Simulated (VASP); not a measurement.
# Sn (I4_1/amd) in VASP: further runs

The runs below take Sn through single point, with PBE, r2SCAN.

All numbers are computed with VASP 6.6.1; they aren't measurements. Logs are shortened: lines on timing, memory, paths and dates and some standing lists are left out, and cuts for length are marked.

## 1. The cell of the first run

It takes space group I4_1/amd (No. 141, tetragonal). The conventional cell has a = 4.645 Å, b = 4.645 Å, c = 6.191 Å, α = 90.00°, β = 90.00°, γ = 90.00°. Sn (site symmetry -4m2) has 4 Sn at 2.79 Å within 3.7 Å.

## 2. Single point, PBE (uniaxial z strain -5.8%)

The input, INCAR:

```
SYSTEM = Sn
ALGO = Normal
EDIFF = 1E-6
ENCUT = 500
GGA = PE
GGA_COMPAT = .False.
ISIF = 2
ISMEAR = -1
LASPH = .True.
LCHARG = .False.
LREAL = .False.
LWAVE = .False.
NBANDS = 21
NELM = 120
PREC = Accurate
SIGMA = 0.02
```

The input, KPOINTS:

```
k-points
0
Gamma
  6 6 6
  0 0 0
```

The input, POSCAR:

```
Sn
1.0
    0.0000000000      3.2844597788      3.0952748956
    3.2844597788      0.0000000000      3.0952748956
    3.2844597788      3.2844597788      0.0000000000
Sn
2
Direct
    0.0000000000      0.0000000000      0.0000000000
    0.2500000000      0.2500000000      0.2500000000
```

Potentials or basis: VASP PAW PBE potentials, release 64 (Sn_d).

Run with:

```bash
cat potpaw_PBE.64/Sn_d/POTCAR > POTCAR
mpirun -np 1 vasp_std > vasp.out
```

OUTCAR:

```text
SYSTEM = Sn
   EDIFF = 1E-6
   ENCUT = 500
   GGA = PE
   ISIF = 2
   ISMEAR = -1
   LASPH = .True.
   LREAL = .False.
   NELM = 120
   PREC = Accurate

 ion  position               nearest neighbor table
   1  0.000  0.000  0.000-   2 2.79   2 2.79   2 2.79   2 2.79
   2  0.250  0.250  0.250-   1 2.79   1 2.79   1 2.79   1 2.79

  LATTYP: Found a body centered tetragonal cell.
 ALAT       =     4.6449275642
 C/A-ratio  =     1.3327548612

  Lattice vectors:

 A1 = (   0.0000000000,  -3.2844597788,  -3.0952748956)
 A2 = (   0.0000000000,   3.2844597788,  -3.0952748956)
 A3 = (   3.2844597788,   0.0000000000,   3.0952748956)

Analysis of symmetry for initial positions (statically):
=====================================================================
 Subroutine PRICEL returns:
 Original cell was already a primitive cell.

 Routine SETGRP: Setting up the symmetry group for a
 body centered tetragonal supercell.

 Subroutine GETGRP returns: Found 16 space group operations
 (whereof  8 operations were pure point group operations)
 out of a pool of 16 trial point group operations.

The static configuration has the point symmetry D_2d.
 The point group associated with its full space group is D_4h.

Analysis of symmetry for dynamics (positions and initial velocities):
=====================================================================
 Subroutine PRICEL returns:
 Original cell was already a primitive cell.

 Routine SETGRP: Setting up the symmetry group for a
 body centered tetragonal supercell.

 Subroutine GETGRP returns: Found 16 space group operations
 (whereof  8 operations were pure point group operations)
 out of a pool of 16 trial point group operations.

The dynamic configuration has the point symmetry D_2d.
 The point group associated with its full space group is D_4h.

 Subroutine INISYM returns: Found 16 space group operations
 (whereof  8 operations are pure point group operations),
 and found     1 'primitive' translations

----------------------------------------------------------------------------------------

                                     Primitive cell

  volume of cell :      66.7816

  direct lattice vectors                    reciprocal lattice vectors
     0.000000000  3.284459779  3.095274896    -0.152232036  0.152232036  0.161536541
     3.284459779  0.000000000  3.095274896     0.152232036 -0.152232036  0.161536541
     3.284459779  3.284459779  0.000000000     0.152232036  0.152232036 -0.161536541

  length of vectors
     4.513136683  4.513136683  4.644927564     0.269152819  0.269152819  0.269152819

  position of ions in fractional coordinates (direct lattice)
     0.000000000  0.000000000  0.000000000
     0.250000000  0.250000000  0.250000000

[... 77 lines left out ...]
   LREAL  =      F    real-space projection
   EDIFFG = 0.1E-04   stopping-criterion for IOM
   NSW    =      0    number of steps for IOM
   IBRION =     -1    ionic relax: 0-MD 1-quasi-New 2-CG
   NFREE  =      0    steps in history (QN), initial steepest desc. (CG)
   ISIF   =      2    stress and relaxation
   ISYM   =      2    0-nonsym 1-usesym 2-fastsym
   POTIM  = 0.5000    time-step for ionic-motion
   TEBEG  =    0.0;   TEEND  =   0.0 temperature during run
   PSTRESS=    0.0 pullay stress
   NELECT =      28.0000    total number of electrons
   NUPDOWN=      -1.0000    fix difference up-down
   EMIN   =  10.00;   EMAX   =-10.00  energy-range for DOS
   EFERMI =   0.00;   METHOD = LEGACY
   ISMEAR =    -1;   SIGMA  =   0.02  broadening in eV -4-tet -1-fermi 0-gaus
   EFERMI_NEDOS =   21; number of points for ismear=-14 and -15
   IALGO  =     38    algorithm
   IMIX   =      4    mixing-type and parameters
     AMIX     =   0.40;   BMIX     =  1.00
     AMIX_MAG =   1.60;   BMIX_MAG =  1.00
  volume/ion in A,a.u.               =      33.39       225.33
  Fermi-wavevector in a.u.,A,eV,Ry     =   1.225298  2.315478 20.427185  1.501356
  Thomas-Fermi vector in A             =   2.360341
   LORBIT       =      0    0 simple, 1 ext, 2 COOP (PROOUT), +10 PAW based schemes
   GGA     = PE    functional components
   LHFCALC =     F    Hartree Fock is set to
   AEXX    =    0.0000 exact exchange contribution
   IVDW    =     0    specifies the selected vdW correction
   LEPSILON=     F    determine dielectric tensor
   LRPA    =     F    only Hartree local field effects (RPA)
 non-spin polarized calculation
  energy-cutoff  :      500.00
  volume of cell :       66.78
 maximum number of plane-waves:      1718
 NGX is ok and might be reduce to    36

 number of electron      28.0000005 magnetization

 Free energy of the ion-electron system (eV)
  ---------------------------------------------------
  ext. energy  EPLUGINS =         0.00000000
  ---------------------------------------------------
  free energy    TOTEN  =        -7.55709855 eV

  energy without entropy =       -7.55647085  energy(sigma->0) =       -7.55678470

 E-fermi :   5.8634     XC(G=0):  -8.9737

 val. band max:        5.8560918153   @ k =   0.0000   0.0000   0.0000
 cond. band min:       5.8905194973   @ k =   0.5000   0.0000   0.0000
 fundamental gap:      0.0344276820
 Fermi energy:         5.8633995232

 k-point     1 :       0.0000    0.0000    0.0000
  band No.  band energies     occupation
      1     -15.8486      2.00000
      2     -15.8217      2.00000
      3     -15.8217      2.00000
      4     -15.7743      2.00000
      5     -15.7625      2.00000
      6     -15.4554      2.00000
[... 565 lines left out ...]
     20      15.3183      0.00000
     21      15.6919      0.00000

 [... further k-points ...]

------------------------ aborting loop because EDIFF is reached ----------------------------------------

  FORCE on cell =-STRESS in cart. coord.  units (eV):
  Direction    XX          YY          ZZ          XY          YZ          ZX
  --------------------------------------------------------------------------------------
  -------------------------------------------------------------------------------------
  Total        1.6198379      1.6198379      2.2747936      0.0000000      0.0000000      0.0000000
  in kB       38.8619896     38.8619896     54.5752160      0.0000000      0.0000000      0.0000000
  external PRESSURE =      44.0997317 kB  Pullay stress =       0.0000000 kB

 VOLUME and BASIS-vectors are now :
 -----------------------------------------------------------------------------
  energy-cutoff  :      500.00
  volume of cell :       66.78
      direct lattice vectors                 reciprocal lattice vectors
     0.000000000  3.284459779  3.095274896    -0.152232036  0.152232036  0.161536541
     3.284459779  0.000000000  3.095274896     0.152232036 -0.152232036  0.161536541
     3.284459779  3.284459779  0.000000000     0.152232036  0.152232036 -0.161536541

 POSITION                                       TOTAL-FORCE (eV/Angst)
 -----------------------------------------------------------------------------------
      0.00000      0.00000      0.00000         0.000000      0.000000     -0.000000
      1.64223      1.64223      1.54764        -0.000000     -0.000000      0.000000
 -----------------------------------------------------------------------------------
    total drift:                                0.000000      0.000000      0.000000

  FREE ENERGIE OF THE ION-ELECTRON SYSTEM (eV)
  ---------------------------------------------------
  free  energy   TOTEN  =        -7.5570985511 eV

  energy  without entropy=       -7.5564708534  energy(sigma->0) =       -7.55678470
```

OSZICAR:

```text
N       E                     dE             d eps       ncg     rms          rms(c)
DAV:   1     0.227469722542E+03    0.22747E+03   -0.14169E+04  1280   0.189E+03
DAV:   2     0.169579015790E+02   -0.21051E+03   -0.20611E+03  1280   0.445E+02
DAV:   3    -0.682002731353E+01   -0.23778E+02   -0.23657E+02  1470   0.139E+02
DAV:   4    -0.759484346058E+01   -0.77482E+00   -0.77452E+00  1460   0.280E+01
DAV:   5    -0.762573100505E+01   -0.30888E-01   -0.30887E-01  1877   0.523E+00    0.335E+00
DAV:   6    -0.757729806395E+01    0.48433E-01   -0.28677E-02  1679   0.207E+00    0.196E+00
DAV:   7    -0.755467891579E+01    0.22619E-01   -0.49394E-02  1365   0.224E+00    0.163E-01
DAV:   8    -0.755665769996E+01   -0.19788E-02   -0.60630E-03  1470   0.852E-01    0.540E-02
DAV:   9    -0.755708117163E+01   -0.42347E-03   -0.54146E-04  1473   0.152E-01    0.138E-02
DAV:  10    -0.755709425418E+01   -0.13083E-04   -0.30836E-05  1650   0.480E-02    0.604E-03
DAV:  11    -0.755709845507E+01   -0.42009E-05   -0.82009E-06  1120   0.163E-02    0.995E-04
DAV:  12    -0.755709855108E+01   -0.96011E-07   -0.32249E-07  1097   0.567E-03
   1 F= -.75570986E+01 E0= -.75567847E+01  d E =-.627698E-03
```

It took 45 s on 1 thread of Intel Xeon 8481C, shared host; peak memory 0.21 GiB.

What came out:

```
Free energy : -7.5571 eV
Pressure    : 4.4 GPa
```

Stress tensor (GPa, compression positive):
```
3.89 0.00 0.00
0.00 3.89 0.00
0.00 0.00 5.46
```

Levels at points of the mesh, in eV from the Fermi level:
| k point | band 10 | band 11 | band 12 | band 13 | band 14 | band 15 | band 16 | band 17 | band 18 | band 19 |
| --- | --- | --- | --- | --- | --- | --- | --- | --- | --- | --- |
| (0.00, 0.00, 0.00) | -21.28 | -10.72 | -0.47 | -0.01 | -0.01 | 0.37 | 2.04 | 2.29 | 2.29 | 5.08 |
| (0.50, 0.00, 0.00) | -21.23 | -9.05 | -6.35 | -1.32 | -0.91 | 0.03 | 3.14 | 3.46 | 5.70 | 8.35 |
| (0.50, 0.50, 0.00) | -21.24 | -7.41 | -7.41 | -2.71 | -2.71 | 0.58 | 0.58 | 7.94 | 7.94 | 9.60 |
| (0.50, 0.00, 0.50) | -21.22 | -7.62 | -7.62 | -2.38 | -2.38 | 0.96 | 0.96 | 7.73 | 7.73 | 9.23 |

Caveat: the cell differs from its parent crystal (uniaxial z strain -5.8%); the cell stands under pressure; spin-orbit coupling is left out, which moves the levels of the heavy elements.

## 3. Single point, r2SCAN (uniaxial z strain -5.8%)

POSCAR is that of step 2.

The input, INCAR.step1:

```
PREC = Accurate
ENCUT = 550
ISMEAR = -1
SIGMA = 0.02
LREAL = F
LASPH = T
NELM = 120
NBANDS = 21
GGA = PE
ALGO = Normal
EDIFF = 1E-5
LWAVE = T
LCHARG = F
GGA_COMPAT = F
```

The input, INCAR.step2:

```
PREC = Accurate
ENCUT = 550
EDIFF = 1E-6
ISMEAR = -1
SIGMA = 0.02
LREAL = F
LASPH = T
NELM = 120
ALGO = Normal
ISIF = 2
LWAVE = F
LCHARG = F
METAGGA = R2SCAN
LMIXTAU = T
NBANDS = 21
ISTART = 1
GGA_COMPAT = F
```

The input, KPOINTS:

```
regular mesh
0
Gamma
  6 6 6
```

Potentials or basis: VASP PAW PBE potentials, release 64 (Sn_d).

Run with:

```bash
cat potpaw_PBE.64/Sn_d/POTCAR > POTCAR
cp INCAR.step1 INCAR
mpirun -np 1 vasp_std > vasp.out
cp INCAR.step2 INCAR
mpirun -np 1 vasp_std > vasp.out
```

OUTCAR:

```text
PREC = Accurate
   ENCUT = 550
   EDIFF = 1E-6
   ISMEAR = -1
   LREAL = F
   LASPH = T
   NELM = 120
   ISIF = 2
   METAGGA = R2SCAN
   ISTART = 1

 ion  position               nearest neighbor table
   1  0.000  0.000  0.000-   2 2.79   2 2.79   2 2.79   2 2.79
   2  0.250  0.250  0.250-   1 2.79   1 2.79   1 2.79   1 2.79

  LATTYP: Found a body centered tetragonal cell.
 ALAT       =     4.6449275642
 C/A-ratio  =     1.3327548612

  Lattice vectors:

[... 765 lines left out ...]
------------------------ aborting loop because EDIFF is reached ----------------------------------------

  FORCE on cell =-STRESS in cart. coord.  units (eV):
  Direction    XX          YY          ZZ          XY          YZ          ZX
  --------------------------------------------------------------------------------------
  -------------------------------------------------------------------------------------
  Total        0.9318290      0.9318290      1.7017593      0.0000000     -0.0000000      0.0000000
  in kB       22.3557737     22.3557737     40.8273876      0.0000000     -0.0000000      0.0000000
  external PRESSURE =      28.5129783 kB  Pullay stress =       0.0000000 kB

 VOLUME and BASIS-vectors are now :
 -----------------------------------------------------------------------------
  energy-cutoff  :      550.00
  volume of cell :       66.78
      direct lattice vectors                 reciprocal lattice vectors
     0.000000000  3.284459779  3.095274896    -0.152232036  0.152232036  0.161536541
     3.284459779  0.000000000  3.095274896     0.152232036 -0.152232036  0.161536541
     3.284459779  3.284459779  0.000000000     0.152232036  0.152232036 -0.161536541

 POSITION                                       TOTAL-FORCE (eV/Angst)
 -----------------------------------------------------------------------------------
      0.00000      0.00000      0.00000        -0.000000     -0.000000      0.000000
      1.64223      1.64223      1.54764         0.000000      0.000000     -0.000000
 -----------------------------------------------------------------------------------
    total drift:                                0.000000      0.000000      0.000000

  FREE ENERGIE OF THE ION-ELECTRON SYSTEM (eV)
  ---------------------------------------------------
  free  energy   TOTEN  =       -49.4125283240 eV

  energy  without entropy=      -49.4125191104  energy(sigma->0) =      -49.41252372
```

OSZICAR.step1:

```text
N       E                     dE             d eps       ncg     rms          rms(c)
DAV:   1     0.234142543678E+03    0.23414E+03   -0.14879E+04  1275   0.199E+03
DAV:   2     0.187883440570E+02   -0.21535E+03   -0.21061E+03  1270   0.467E+02
DAV:   3    -0.672871942580E+01   -0.25517E+02   -0.25368E+02  1475   0.144E+02
DAV:   4    -0.759095404456E+01   -0.86223E+00   -0.86192E+00  1435   0.296E+01
DAV:   5    -0.762574306459E+01   -0.34789E-01   -0.34788E-01  1895   0.549E+00    0.335E+00
DAV:   6    -0.757716336795E+01    0.48580E-01   -0.28013E-02  1712   0.207E+00    0.196E+00
DAV:   7    -0.755450872596E+01    0.22655E-01   -0.49429E-02  1375   0.224E+00    0.164E-01
DAV:   8    -0.755648763120E+01   -0.19789E-02   -0.61013E-03  1425   0.865E-01    0.531E-02
DAV:   9    -0.755690301852E+01   -0.41539E-03   -0.54665E-04  1425   0.159E-01    0.140E-02
DAV:  10    -0.755691468868E+01   -0.11670E-04   -0.27496E-05  1240   0.465E-02    0.602E-03
DAV:  11    -0.755691912772E+01   -0.44390E-05   -0.97592E-06  1102   0.276E-02
   1 F= -.75569191E+01 E0= -.75566051E+01  d E =-.628021E-03
```

Wall time 1.9 min (1 thread of Intel Xeon 8481C, shared host); peak memory 0.23 GiB.

What came out:

```
Free energy : -49.4125 eV
Pressure    : 2.9 GPa
```

Stress tensor (GPa, compression positive):
```
2.24 0.00 0.00
0.00 2.24 0.00
0.00 0.00 4.08
```

Caveat: the cell differs from its parent crystal (uniaxial z strain -5.8%); the PAW data sets were made with another functional, which shifts forces and pressure a little; spin-orbit coupling is left out, which moves the levels of the heavy elements.
